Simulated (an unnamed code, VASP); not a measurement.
One calculation of CuO, two programs

File INCAR:

```
SYSTEM = CuO
  PREC = Accurate
  ENCUT = 1340
  EDIFF = 1E-6
  ISMEAR = -1
  SIGMA = 0.05
  LREAL = .False.
  LASPH = .True.
  NELM = 120
  ALGO = Normal
  ISIF = 2
  LWAVE = .False.
  LCHARG = .False.
  GGA = PS
  NBANDS = 33
  GGA_COMPAT = .False.
```

File KPOINTS:

```
regular mesh
0
Gamma
  8 8 5
  0 0 0
```

File POSCAR:

```
CuO
1.0
    2.3915430000     -1.7476680000      0.0000000000
    2.3915430000      1.7476680000      0.0000000000
   -0.8777654423      0.0000000000      5.0594363927
Cu O
2 2
Direct
    0.4968000000      0.0032000000      0.5000000000
    0.0032000000      0.4968000000      0.0000000000
    0.4056000000      0.5714000000      0.7537000000
    0.5714000000      0.4056000000      0.2537000000
```

File input.yaml:

```yaml
crystal:
  lattice:
    - [2.391543, -1.747668, 0.0]
    - [2.391543, 1.747668, 0.0]
    - [-0.8777654423, 0.0, 5.0594363927]
  atoms:
    - { symbol: Cu, position: [0.4968, 0.0032, 0.5] }
    - { symbol: Cu, position: [0.0032, 0.4968, 0.0] }
    - { symbol: O, position: [0.4056, 0.5714, 0.7537] }
    - { symbol: O, position: [0.5714, 0.4056, 0.2537] }
hamiltonian:
  xc: pbesol
  pseudopotentials: { kind: paw }
kpoints:
  mp_grid: { grid: [8, 8, 5] }
  band_path:
    path:
      - [[0.0, 0.0, 0.0], [-0.5, -0.5, 0.0], [-0.5259541174, -0.5259541174, 0.3260114521], [-0.5, -0.5, 0.5], [-0.6343723365, -0.3656276635, 0.5]]
      - [[-0.3656276635, 0.3656276635, 0.5], [0.0, 0.0, 0.5], [-0.4740458826, -0.4740458826, 0.6739885479]]
      - [[-0.5, -0.5, 0.0], [-0.6124753739, -0.3875246261, 0.0]]
      - [[-0.3875246261, 0.3875246261, 0.0], [0.0, 0.0, 0.0], [-0.5, 0.0, 0.0]]
      - [[-0.5, 0.0, 0.5], [0.0, 0.0, 0.0]]
    npoints: 14
scf:
  occupations: { method: fermi_dirac, width: 0.05 }
  n_extra_bands: 10
output:
  forces: true
  stress: true
  eigenvalues: true
  fatbands: false
```

Alike in both runs: functional PBEsol; k mesh 8 × 8 × 5; occupations fermi-dirac, width 0.05 eV; no spin polarisation.

```csv
,VASP,unnamed code
version,VASP 6.6.1,unnamed code
potentials or method,"VASP PAW PBE potentials, release 64 (Cu_sv_GW, O_h)",unnamed-code PAW
plane-wave cutoff (eV),1340,420
valence electrons in the cell,50,50
task,single point,band structure
```

```csv
,VASP,unnamed code,unnamed code less VASP
gap on the k mesh at the Fermi level (eV),none,none,-
pressure (GPa),-8.7,-8.4,+0.35
"traceless stress, the component that is largest in VASP (GPa)",2.99,3.02,+0.034
rms of the force components (eV/Å),0.396,0.394,-0.0016
```

VASP's potentials were made for PBE, not for PBEsol. Atom by atom the forces differ by 0.003 eV/Å (rms over components). A gap of «none» marks a metal or a gap that the smearing closes. The functional is the same, so the differences come from potentials, cutoffs and numerics.

Time and hardware:

|  | VASP | unnamed code |
| --- | --- | --- |
| wall time | not given | 15 s |
| run on | 1 core | 2 threads |
| processor | Intel Xeon Platinum 8375C (Ice Lake) | Arm Neoverse V1 |
| launch command | `mpirun -np 1 vasp_std > vasp.out` | `dft run input.yaml --threads 2 --pin off --max-ram 5632MiB --backend cpu --events-out ev --progress --plain --runs-dir out` |

Each run was timed once on a host shared with other jobs, which can slow it. A run may also have computed things that aren't shown. The unnamed code was a development build. These times show the scale of the cost.
